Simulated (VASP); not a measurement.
The system is HfSiO4.

```
CELL_PARAMETERS angstrom
-1.87614 1.87614 4.93064
1.87614 -1.87614 4.93064
1.87614 1.87614 -4.93064
ATOMIC_POSITIONS crystal
Si 0.00000 0.00000 0.00000
Hf 0.75000 0.25000 0.50000
O 0.97035 0.47035 0.50000
O 0.17781 0.17781 0.00000
O 0.52965 0.02965 0.50000
O 0.82219 0.82219 0.00000
```

```yaml
Program: VASP 6.6.1
Task: relaxation of cell and atoms
Functional: r2SCAN
Potentials_or_basis: VASP PAW PBE potentials, release 64 (Si, Hf_pv, O)
Cutoff: 660 eV
k_mesh: 8 × 8 × 8
Occupations: fermi-dirac, width 0.02 eV
Spin: no spin polarisation
```

At the start: pressure -7.8 GPa; volume 11.57 Å³/atom.

**Question.** How do energy, volume and symmetry change on relaxing?

**Answer.** Over 12 steps the energy falls by 10.0 meV/atom and the volume is 11.16 Å³/atom (-3.5 %); space group I-4m2 (No. 119, to 0.1 Å) before and after.

The path:
```csv
step,energy change (eV),largest force (eV/Å),pressure (GPa),volume (Å³)
1,0.0000,0.1633,-7.77,69.42
2,0.0824,0.8403,13.72,63.93
3,-0.0568,0.1914,-0.23,67.22
4,-0.0568,0.1991,-0.06,67.17
5,-0.0593,0.0821,0.10,66.96
6,-0.0595,0.0739,0.06,67.00
7,-0.0600,0.0148,-0.09,67.01
8,-0.0601,0.0290,-0.15,67.02
9,-0.0602,0.0302,0.18,66.93
10,-0.0602,0.0305,0.15,66.94
11,-0.0603,0.0086,0.00,66.97
12,-0.0603,0.0044,0.02,66.97
```

Final structure:
```yaml
crystal:
  lattice:
    - [-1.85567, 1.85567, 4.86194]
    - [1.85567, -1.85567, 4.86194]
    - [1.85567, 1.85567, -4.86194]
  atoms:
    - { symbol: Si, position: [0.00000, 0.00000, 0.00000] }
    - { symbol: Hf, position: [0.75000, 0.25000, 0.50000] }
    - { symbol: O, position: [0.97145, 0.47145, 0.50000] }
    - { symbol: O, position: [0.17855, 0.17855, 0.00000] }
    - { symbol: O, position: [0.52855, 0.02855, 0.50000] }
    - { symbol: O, position: [0.82145, 0.82145, 0.00000] }
```

Caveat: the PAW data sets were made with another functional, which shifts forces and pressure a little.

Cost: the r2SCAN cell relaxation behind this (6 atoms in its input) took 1.9 h (wall time) on one MPI rank of Intel Xeon Platinum 8259CL (Skylake/Cascade Lake). Command: `mpirun -np 1 vasp_std > vasp.out`. The host was shared with other jobs.
